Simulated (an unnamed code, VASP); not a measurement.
## Two plane-wave programs on ZrGa2S2

```
Zr Ga S
1.0
     4.61489    0.00000    0.00000
    -2.30744    3.99661    0.00000
     0.00000    0.00000    5.40294
Zr Ga S
1 2 2
Direct
  0.66667 0.33333 0.00000
  0.00000 0.00000 0.72400
  0.00000 0.00000 0.27600
  0.66667 0.33333 0.50000
  0.33333 0.66667 0.00000
```

Change from the starting cell: species swapped into the Sr2ZnAs2 type (P-6m2, No. 187).

Alike in both runs: task relaxation of cell and atoms; functional PBE; k mesh 12 × 12 × 8; occupations gaussian, width 0.1 eV; no spin polarisation.

|  | VASP | unnamed code |
| --- | --- | --- |
| version | VASP 6.6.1 | unnamed code |
| potentials or method | VASP PAW PBE potentials, release 64 (Zr_sv, Ga_d, S) | scalar-relativistic, plane waves, PAW |
| plane-wave cutoff (eV) | 600 | 420 |
| valence electrons in the cell | 50 | 50 |

VASP gave:

| Quantity | Value |
| --- | --- |
| gap on the k mesh at the Fermi level, each at its own relaxed structure (eV) | none |
| relaxed volume (Å³/atom) | 20.03 |
| relaxed length of the cell vector where the two differ most in proportion (Å) | 5.286 |

**Question.** What did the unnamed code give for the same quantities?

**Answer.** gap on the k mesh at the Fermi level, each at its own relaxed structure (eV): none; relaxed volume (Å³/atom): 20.03; relaxed length of the cell vector where the two differ most in proportion (Å): 5.280.

A gap of «none» marks a metal or a gap that the smearing closes.

How long it took:

|  | VASP | unnamed code |
| --- | --- | --- |
| wall time | not given | 253 s |
| run on | 1 core | 1 thread |
| processor | Intel Xeon 8259CL | Arm Neoverse V2 |
| launch command | `mpirun -np 1 vasp_std > vasp.out` | `dft run input.yaml --threads 1 --pin off --max-ram 2560MiB --backend cpu --events-out ev --progress --plain --runs-dir out` |

Each run was timed once on a host shared with other jobs, which can slow it. The unnamed code's time covers its whole relaxation, of 8 steps. The unnamed code was a development build.
